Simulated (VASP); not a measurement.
# Al24H4CN24O in VASP: single point with HSE06+D3(BJ)

Aim: the single point of Al24H4CN24O with HSE06+D3(BJ).

All numbers are computed with VASP 6.6.1; they aren't measurements. Logs are shortened: lines on timing, memory, paths and dates and some standing lists are left out, and cuts for length are marked.

## (1) The cell of the first run

The cell holds a slab with vacuum, 54 atoms: a = 9.336 Å, b = 9.964 Å, c = 19.093 Å, α = 90.00°, β = 90.00°, γ = 90.00°.

## (2) Single point, HSE06+D3(BJ)

Contents of POSCAR:

```
Al24H4CN24O
1.0
    9.3360000000      0.0000000000      0.0000000000
    0.0000000000      9.9640000000      0.0000000000
    0.0000000000      0.0000000000     19.0934280000
Al N O C H
24 24 1 1 4
Direct
    0.1666670000      0.0000000000      0.1309350000
    0.0000000000      0.2500000000      0.1779860000
   -0.0000033000      0.0024152400      0.2776778600
    0.1677913500      0.2660829700      0.3059813000
    0.1666670000      0.5000000000      0.1309350000
    0.0000000000      0.7500000000      0.1779860000
   -0.0000306800      0.5017013400      0.2778394200
    0.1667713900      0.7668140200      0.3066040200
    0.5000000000      0.0000000000      0.1309350000
    0.3333330000      0.2500000000      0.1779860000
    0.3333794500      0.0033190000      0.2769809600
    0.5000006200      0.2631932100      0.3145626400
    0.5000000000      0.5000000000      0.1309350000
    0.3333330000      0.7500000000      0.1779860000
    0.3344192500      0.5012707900      0.2774108400
    0.5000129900      0.7657468300      0.3061788000
    0.8333330000      0.0000000000      0.1309350000
    0.6666670000      0.2500000000      0.1779860000
    0.6666879600      0.0033234300      0.2769570300
    0.8321553100      0.2660959600      0.3059794400
    0.8333330000      0.5000000000      0.1309350000
    0.6666670000      0.7500000000      0.1779860000
    0.6656188300      0.5012966600      0.2774126900
    0.8332340300      0.7667842700      0.3066008400
    0.1666670000      0.1885000000      0.1309350000
    0.0000000000      0.4385000000      0.1779860000
   -0.0000304800      0.1912301700      0.2762126000
    0.1670068200      0.4426187000      0.3170699700
    0.1666670000      0.6885000000      0.1309350000
    0.0000000000      0.9385000000      0.1779860000
    0.0000108400      0.6911238600      0.2764454800
    0.1670784400      0.9433367800      0.3172189000
    0.5000000000      0.1885000000      0.1309350000
    0.3333330000      0.4385000000      0.1779860000
    0.3347121400      0.1917973000      0.2756675300
    0.5000175200      0.4438280100      0.3172761100
    0.5000000000      0.6885000000      0.1309350000
    0.3333330000      0.9385000000      0.1779860000
    0.3329767000      0.6910860100      0.2761159900
    0.5000375500      0.9425412000      0.3173051500
    0.8333330000      0.1885000000      0.1309350000
    0.6666670000      0.4385000000      0.1779860000
    0.6652207000      0.1918315400      0.2756779900
    0.8329641000      0.4426319200      0.3171578900
    0.8333330000      0.6885000000      0.1309350000
    0.6666670000      0.9385000000      0.1779860000
    0.6670325900      0.6910844900      0.2760966300
    0.8329493900      0.9432959900      0.3172156500
    0.4998084000      0.2336761600      0.4140224800
    0.5053646800      0.1201839100      0.4617478600
    0.4995307000      0.3220952800      0.4359507600
    0.6037471900      0.1251679700      0.4930037600
    0.5053884600      0.0312751400      0.4276627000
    0.4103971800      0.1214120100      0.4955077800
```

Contents of INCAR.step1:

```
SYSTEM = Al24H4CN24O
  ALGO = Normal
  EDIFF = 1E-5
  ENCUT = 520
  GGA = PE
  GGA_COMPAT = .False.
  ISIF = 2
  ISMEAR = 0
  LASPH = .True.
  LCHARG = .False.
  LREAL = Auto
  LWAVE = .True.
  NBANDS = 136
  NCORE = 4
  NELM = 120
  NELMDL = -8
  PREC = Accurate
  SIGMA = 0.03
```

Contents of INCAR.step2:

```
SYSTEM = Al24H4CN24O
  ALGO = Normal
  EDIFF = 1E-6
  ENCUT = 520
  GGA = PE
  GGA_COMPAT = .False.
  HFSCREEN = 0.2079
  ISIF = 2
  ISMEAR = 0
  ISTART = 1
  IVDW = 12
  LASPH = .True.
  LCHARG = .False.
  LHFCALC = .True.
  LREAL = Auto
  LWAVE = .False.
  NBANDS = 136
  NCORE = 4
  NELM = 120
  PREC = Accurate
  PRECFOCK = Fast
  SIGMA = 0.03
  VDW_A1 = 0.383
  VDW_A2 = 5.685
  VDW_S6 = 1.0
  VDW_S8 = 2.31
```

Contents of KPOINTS:

```
k-points
0
Gamma
  1 1 1
  0 0 0
```

Potentials or basis: VASP PAW PBE potentials, release 64 (Al, N, O, C, H).

On the command line:

```console
$ cat potpaw_PBE.64/Al/POTCAR potpaw_PBE.64/N/POTCAR potpaw_PBE.64/O/POTCAR potpaw_PBE.64/C/POTCAR potpaw_PBE.64/H/POTCAR > POTCAR
$ cp INCAR.step1 INCAR
$ mpirun -np 4 vasp_gam > vasp.out
$ cp INCAR.step2 INCAR
$ mpirun -np 4 vasp_gam > vasp.out
```

OUTCAR:

```text
SYSTEM = Al24H4CN24O
   EDIFF = 1E-6
   ENCUT = 520
   GGA = PE
   HFSCREEN = 0.2079
   ISIF = 2
   ISMEAR = 0
   ISTART = 1
   IVDW = 12
   LASPH = .True.
   LHFCALC = .True.
   LREAL = Auto
   NELM = 120
   PREC = Accurate
   PRECFOCK = Fast
 IVDW          = 12

 ion  position               nearest neighbor table
   1  0.167  0.000  0.131-  25 1.88  38 1.90  30 1.90  14 3.07  10 3.07   6 3.07   2 3.07   9 3.11
                            17 3.11  11 3.19   3 3.21
   2  0.000  0.250  0.178-  26 1.88  25 1.90  41 1.90  27 1.96   4 2.91  20 2.91   5 3.07  17 3.07
                             1 3.07  21 3.07  10 3.11  18 3.11   3 3.12   7 3.15
   3  1.000  0.002  0.278-  48 1.83  32 1.83  27 1.88  30 2.01   8 2.87  24 2.87   4 3.11  20 3.11
                            19 3.11  11 3.11   2 3.12   6 3.15  17 3.20   1 3.21
   4  0.168  0.266  0.306-  28 1.77  35 1.82  27 1.83  15 2.87   7 2.87  10 2.90   2 2.91  11 3.09
                            12 3.11   3 3.11  20 3.13
   5  0.167  0.500  0.131-  29 1.88  34 1.90  26 1.90  14 3.07  10 3.07   6 3.07   2 3.07  13 3.11
                            21 3.11  15 3.21   7 3.21
   6  0.000  0.750  0.178-  30 1.88  29 1.90  45 1.90  31 1.97  24 2.91   8 2.91   1 3.07  17 3.07
                            21 3.07   5 3.07  22 3.11  14 3.11   7 3.12   3 3.15
   7  1.000  0.502  0.278-  28 1.83  44 1.83  31 1.89  26 2.01  20 2.87   4 2.87  24 3.11   8 3.12
                            23 3.12  15 3.12   6 3.12   2 3.15  21 3.21   5 3.21
   8  0.167  0.767  0.307-  32 1.77  39 1.82  31 1.82   3 2.87  11 2.88  14 2.91   6 2.91  16 3.11
                            24 3.11   7 3.12  15 3.12
   9  0.500  0.000  0.131-  33 1.88  38 1.90  46 1.90  22 3.07  10 3.07  14 3.07  18 3.07  17 3.11
                             1 3.11  19 3.19  11 3.19
  10  0.333  0.250  0.178-  34 1.88  25 1.90  33 1.90  35 1.95   4 2.90  12 3.04   5 3.07   1 3.07
                             9 3.07  13 3.07  11 3.10   2 3.11  18 3.11  15 3.14
  11  0.333  0.003  0.277-  32 1.83  40 1.84  35 1.88  38 2.00   8 2.88  16 2.89   4 3.09  10 3.10
                            12 3.10  19 3.11   3 3.11  14 3.15   9 3.19   1 3.19
  12  0.500  0.263  0.315-  36 1.80  43 1.85  35 1.85  49 1.92  15 2.92  23 2.92  18 3.04  10 3.04
                            11 3.10  19 3.11  20 3.11   4 3.11
  13  0.500  0.500  0.131-  37 1.88  34 1.90  42 1.90  22 3.07  10 3.07  14 3.07  18 3.07   5 3.11
                            21 3.11  15 3.20  23 3.20
  14  0.333  0.750  0.178-  38 1.88  29 1.90  37 1.90  39 1.96  16 2.90   8 2.91   1 3.07   5 3.07
                            13 3.07   9 3.07   6 3.11  22 3.11  15 3.12  11 3.15
  15  0.334  0.501  0.277-  36 1.82  28 1.83  39 1.89  34 2.00   4 2.87  12 2.92  23 3.09  16 3.10
                            14 3.12   7 3.12   8 3.12  10 3.14  13 3.20   5 3.21
  16  0.500  0.766  0.306-  40 1.77  47 1.82  39 1.82  11 2.89  19 2.89  22 2.90  14 2.90  23 3.10
                            15 3.10  24 3.11   8 3.11
  17  0.833  0.000  0.131-  41 1.88  46 1.90  30 1.90  22 3.07  18 3.07   6 3.07   2 3.07   9 3.11
                             1 3.11  19 3.19   3 3.20
  18  0.667  0.250  0.178-  42 1.88  41 1.90  33 1.90  43 1.95  20 2.90  12 3.04  17 3.07  21 3.07
                            13 3.07   9 3.07  19 3.10   2 3.11  10 3.11  23 3.14
  19  0.667  0.003  0.277-  48 1.83  40 1.84  43 1.88  46 2.00  24 2.88  16 2.89  20 3.09  18 3.10
                            12 3.11  11 3.11   3 3.11  22 3.15  17 3.19   9 3.19
[... 288 lines left out ...]
   NKREDY  =     1    reduce k-point grid by
   NKREDZ  =     1    reduce k-point grid by
   AEXX    =    0.2500 exact exchange contribution
   HFSCREEN=    0.2079 screening length (either q_TF or 0.3 A-1)
   HFSCREENC=   0.2079 screening length for correlation (either q_TF or 0.3 A-1)
   ENCUTFOCK=  -1.0 apply spherical cutoff to Coloumb kernel
   IVDW    =    12    specifies the selected vdW correction
   LEPSILON=     F    determine dielectric tensor
   LRPA    =     F    only Hartree local field effects (RPA)
 non-spin polarized calculation
 Gauss-broadening in eV      SIGMA  =   0.03
  energy-cutoff  :      520.00
  volume of cell :     1776.15
 maximum number of plane-waves:     23895
 NGX is ok and might be reduce to    70
  NGX = 36; NGY = 40; NGZ = 80

 number of electron     206.0000011 magnetization

 Free energy of the ion-electron system (eV)
  ---------------------------------------------------
  ext. energy  EPLUGINS =         0.00000000
  ---------------------------------------------------
  free energy    TOTEN  =      -425.60410354 eV

  energy without entropy =     -425.60410354  energy(sigma->0) =     -425.60410354

 E-fermi :  -1.8228     XC(G=0):  -3.5104

 val. band max:       -2.0522877416   @ k =   0.0000   0.0000   0.0000
 cond. band min:       0.4439060144   @ k =   0.0000   0.0000   0.0000
 fundamental gap:      2.4961937560
 Fermi energy:        -1.8228369432

 k-point     1 :       0.0000    0.0000    0.0000
  band No.  band energies     occupation
      1     -26.6276      2.00000
      2     -18.8283      2.00000
      3     -18.2312      2.00000
      4     -17.9838      2.00000
      5     -17.9636      2.00000
      6     -17.8503      2.00000
[... 107 lines left out ...]
    114       2.8949      0.00000
    115       2.9903      0.00000
 [bands above 115 left out]

------------------------ aborting loop because EDIFF is reached ----------------------------------------

 Edisp (eV)   -9.12094

 E8    (eV) :    -5.6936

  FORCE on cell =-STRESS in cart. coord.  units (eV):
  Direction    XX          YY          ZZ          XY          YZ          ZX
  --------------------------------------------------------------------------------------
  -------------------------------------------------------------------------------------
  Total      -4.57128   -31.19777   -28.56950     0.01647    -5.55798    -0.02862
  in kB      -4.12353   -28.14205   -25.77121     0.01485    -5.01360    -0.02582
  external pressure =      -19.35 kB  Pullay stress =        0.00 kB

 VOLUME and BASIS-vectors are now :
 -----------------------------------------------------------------------------
  energy-cutoff  :      520.00
  volume of cell :     1776.15
      direct lattice vectors                 reciprocal lattice vectors
     9.336000000  0.000000000  0.000000000     0.107112254  0.000000000  0.000000000
     0.000000000  9.964000000  0.000000000     0.000000000  0.100361301  0.000000000
     0.000000000  0.000000000 19.093428000     0.000000000  0.000000000  0.052374042

 POSITION                                       TOTAL-FORCE (eV/Angst)
 -----------------------------------------------------------------------------------
      1.55600      0.00000      2.50000         0.001967      1.628424      2.907078
      0.00000      2.49100      3.39836         0.000418     -1.248480     -2.159002
      9.33597      0.02407      5.30182         0.005836     -0.006650      0.088015
      1.56650      2.65125      5.84223         0.014864      0.113722     -0.176681
      1.55600      4.98200      2.50000         0.036952      1.563811      2.951777
      0.00000      7.47300      3.39836         0.000698     -1.251007     -2.131686
[... 46 lines left out ...]
      4.71831      0.31163      8.16555        -0.008003      0.193820      0.146826
      3.83147      1.20975      9.46094         0.187592      0.013941     -0.139812
 -----------------------------------------------------------------------------------
    total drift:                                0.009189      0.050976      0.000133

  FREE ENERGIE OF THE ION-ELECTRON SYSTEM (eV)
  ---------------------------------------------------
  free  energy   TOTEN  =      -434.7250434056 eV

  energy  without entropy=     -434.7250434056  energy(sigma->0) =     -434.72504341
```

It took 32 min on 4 MPI ranks of AMD EPYC 7R13 (Zen 3), shared host; peak memory 0.67 GiB.

What came out:

* Free energy: -434.7250 eV
* Largest force: 3.341 eV/Å
* Band gap on the k mesh: 2.50 eV
* Dispersion energy per atom: -0.169 eV

Forces in eV/Å, atoms in the order of the input:
```
Al   0.002  1.628  2.907
Al   0.000 -1.248 -2.159
Al   0.006 -0.007  0.088
Al   0.015  0.114 -0.177
Al   0.037  1.564  2.952
Al   0.001 -1.251 -2.132
Al   0.003 -0.007  0.090
Al   0.004  0.110 -0.188
Al  -0.001  1.707  2.859
Al   0.247 -1.231 -1.854
Al  -0.003  0.010  0.093
Al  -0.007  0.065  0.024
Al  -0.001  1.513  2.963
Al  -0.023 -1.254 -2.143
Al   0.010 -0.021  0.090
Al  -0.003  0.112 -0.186
Al  -0.001  1.628  2.906
Al  -0.250 -1.229 -1.859
Al  -0.006  0.005  0.085
Al  -0.006  0.121 -0.180
Al  -0.036  1.564  2.950
Al   0.023 -1.254 -2.146
Al  -0.017 -0.027  0.093
Al  -0.002  0.108 -0.190
N   -0.045 -0.604  0.941
N   -0.003  0.220 -1.399
N   -0.002  0.103 -0.011
N   -0.006 -0.179 -0.266
N   -0.019 -0.547  0.973
N   -0.001  0.182 -1.365
N   -0.003  0.113 -0.005
N   -0.010 -0.194 -0.274
N    0.001 -0.684  0.818
N   -0.041  0.252 -1.519
N   -0.071  0.082 -0.017
N   -0.006 -0.102 -0.271
N    0.001 -0.536  0.986
N    0.004  0.158 -1.400
N    0.005  0.114 -0.007
N    0.005 -0.199 -0.268
N    0.042 -0.604  0.943
N    0.043  0.251 -1.516
N    0.084  0.069 -0.013
N    0.008 -0.181 -0.276
N    0.018 -0.547  0.973
N   -0.001  0.159 -1.400
N   -0.004  0.114 -0.003
N    0.002 -0.187 -0.269
O    0.014  0.116  0.293
C   -0.020  0.084 -0.172
H    0.013 -0.396 -0.223
H   -0.180  0.015 -0.146
H   -0.008  0.194  0.147
H    0.188  0.014 -0.140
```

Levels at points of the mesh, in eV from the valence-band top:
| k point | band 99 | band 100 | band 101 | band 102 | band 103 | band 104 | band 105 | band 106 | band 107 | band 108 |
| --- | --- | --- | --- | --- | --- | --- | --- | --- | --- | --- |
| (0.00, 0.00, 0.00) | -0.20 | -0.05 | -0.04 | -0.03 | 0.00 | 2.50 | 2.96 | 3.75 | 3.77 | 3.77 |

Caveat: the k points lie up to 0.67 Å⁻¹ apart; there is no dipole correction, which matters where the two faces differ; the PAW data sets were made with another functional, which shifts forces and pressure a little.
